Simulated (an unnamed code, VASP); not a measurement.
Ta2N: VASP beside the unnamed code

```xyz
9
Lattice="5.1945 0.0000 0.0000 -2.5973 4.4986 0.0000 0.0000 0.0000 4.9483" Properties=species:S:1:pos:R:3 pbc="T T T"
Ta    1.7322    3.0002    3.7241
Ta   -0.8651    1.4984    3.7241
Ta    1.7301    0.0000    3.7241
Ta    0.8651    1.4984    1.2242
Ta   -1.7322    3.0002    1.2242
Ta    3.4644    0.0000    1.2242
N     2.5973    1.4995    2.4742
N     0.0000    2.9991    2.4742
N     0.0000    0.0000    0.0000
```

Alike in both runs: task single point; functional LDA; k mesh 9 × 9 × 8; occupations gaussian, width 0.15 eV; no spin polarisation.

```csv
,VASP,unnamed code
version,VASP 6.6.1,unnamed code
potentials or method,"VASP PAW LDA potentials, release 64 (Ta_pv, N), cutoff 520 eV","scalar-relativistic, plane waves, PAW"
valence electrons in the cell,81,93
```

VASP gave:

| Item | Value |
| --- | --- |
| gap on the k mesh at the Fermi level (eV) | none |
| pressure (GPa) | 1.5 |
| traceless stress, the component that is largest in VASP (GPa) | -3.51 |
| rms of the force components (eV/Å) | 0.030 |

Problem. Which values does the unnamed code return?

Solution. gap on the k mesh at the Fermi level (eV): none; pressure (GPa): -0.1; traceless stress, the component that is largest in VASP (GPa): -3.54; rms of the force components (eV/Å): 0.023.

LDA's correlation is that of Perdew and Zunger in VASP and of Perdew and Wang (1992) in the unnamed code. Atom by atom the forces differ by 0.008 eV/Å (rms over components). A gap of «none» marks a metal or a gap that the smearing closes. VASP's potentials hold 81 valence electrons a cell and the unnamed code's 93, so a difference there can come from the potentials and not from the codes.

Neither program's run includes spin-orbit coupling.

Cost of the runs:

- unnamed code: 8.1 s of wall time on 4 threads of an AMD EPYC 7R43 (Zen 3), started by `dft run input.yaml --threads 4 --pin off --max-ram 8192MiB --backend cpu --events-out ev --progress --plain --runs-dir out`.

Each run was timed once on a shared host, so it is rough. A run may also have computed things that aren't shown. The unnamed code was a development build.
